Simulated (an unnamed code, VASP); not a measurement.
**Two plane-wave programs on Ga**

```
Ga
1.0
     0.00000    0.00000    4.77562
     4.43355    2.55971    0.00000
    -4.43355    2.55971    0.00000
Ga
6
Direct
  0.75000 0.33333 0.00000
  0.75000 0.66667 0.66667
  0.75000 0.00000 0.33333
  0.25000 0.33333 0.33333
  0.25000 0.66667 0.00000
  0.25000 0.00000 0.66667
```

Alike in both runs: functional PBE; dispersion D3(BJ); k mesh 8 × 12 × 12; occupations gaussian, width 0.1 eV; no spin polarisation.

The unnamed code relaxed the structure, and its values are those at the end. VASP's run is a single point on that final structure, the one shown.

|  | VASP | unnamed code |
| --- | --- | --- |
| version | VASP 6.6.1 | unnamed code |
| potentials or method | VASP PAW PBE potentials, release 64 (Ga_d) | scalar-relativistic, plane waves, PAW |
| plane-wave cutoff (eV) | 500 | 420 |
| valence electrons in the cell | 78 | 78 |

```csv
,VASP,unnamed code,unnamed code less VASP
gap on the k mesh at the Fermi level (eV),none,none,-
pressure (GPa),0.2,0.1,-0.11
```

A gap of «none» marks a metal or a gap that the smearing closes.

Cost of the runs:

- unnamed code: 30 s of wall time on 1 thread of an Intel Xeon 6975P-C (Granite Rapids), started by `dft run input.yaml --threads 1 --pin off --max-ram 2560MiB --backend cpu --events-out ev --progress --plain --runs-dir out`.

Each time is that of a single run on a shared host, so it is rough. The unnamed code's time covers its whole relaxation, of 2 steps. The unnamed code was a development build.
